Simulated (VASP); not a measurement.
A run of VASP 6.6.1:

File POSCAR:

```
K2S
1.0
    0.0000000000      3.6955000000      3.6955000000
    3.6955000000      0.0000000000      3.6955000000
    3.6955000000      3.6955000000      0.0000000000
K S
2 1
Direct
    0.2500000000      0.2500000000      0.2500000000
    0.7500000000      0.7500000000      0.7500000000
    0.0000000000      0.0000000000      0.0000000000
```

The input INCAR.step1:

```
SYSTEM = K2S
PREC     = Accurate       ! precision mode
ENCUT    = 550            ! plane-wave cutoff, eV
ISMEAR   = 0              ! smearing method
SIGMA    = 0.01           ! smearing width, eV
LREAL    = .False.        ! projectors in reciprocal space
LASPH    = .True.         ! aspherical terms in the spheres
NELM     = 120            ! most SCF steps
NBANDS   = 19             ! bands
GGA      = PE             ! functional
ALGO     = Normal         ! electronic algorithm
EDIFF    = 1E-5           ! SCF threshold, eV
LWAVE    = .True.         ! write WAVECAR
LCHARG   = .False.        ! write CHGCAR
GGA_COMPAT= .False.
```

File INCAR.step2:

```
SYSTEM = K2S
PREC     = Accurate       ! precision mode
ENCUT    = 550            ! plane-wave cutoff, eV
EDIFF    = 1E-6           ! SCF threshold, eV
ISMEAR   = 0              ! smearing method
SIGMA    = 0.01           ! smearing width, eV
LREAL    = .False.        ! projectors in reciprocal space
LASPH    = .True.         ! aspherical terms in the spheres
NELM     = 120            ! most SCF steps
ALGO     = Normal         ! electronic algorithm
ISIF     = 2              ! what is computed and relaxed
LWAVE    = .False.        ! write WAVECAR
LCHARG   = .True.         ! write CHGCAR
METAGGA  = R2SCAN         ! meta-GGA
LMIXTAU  = .True.       
LELF     = .True.         ! ELF
LVHAR    = .True.       
NBANDS   = 19             ! bands
ISTART   = 1            
GGA_COMPAT= .False.
```

Contents of KPOINTS:

```
Automatic mesh
0
Gamma
  4 4 4
  0 0 0
```

Potentials or basis: VASP PAW PBE potentials, release 64 (K_sv, S).

Run with:

```bash
$ cat potpaw_PBE.64/K_sv/POTCAR potpaw_PBE.64/S/POTCAR > POTCAR
$ cp INCAR.step1 INCAR
$ mpirun -np 1 vasp_std > vasp.out
$ cp INCAR.step2 INCAR
$ mpirun -np 1 vasp_std > vasp.out
```

Hardware: 1 thread of Intel(R) Xeon(R) Platinum 8259CL CPU @ 2.50GHz (Skylake/Cascade Lake), on a shared host.

Problem. How long does it take, and how much memory?

Solution. Wall time 76 s on 1 thread of Intel(R) Xeon(R) Platinum 8259CL CPU @ 2.50GHz (Skylake/Cascade Lake), on a shared host, peak memory 0.26 GiB. Counts: k points 8.
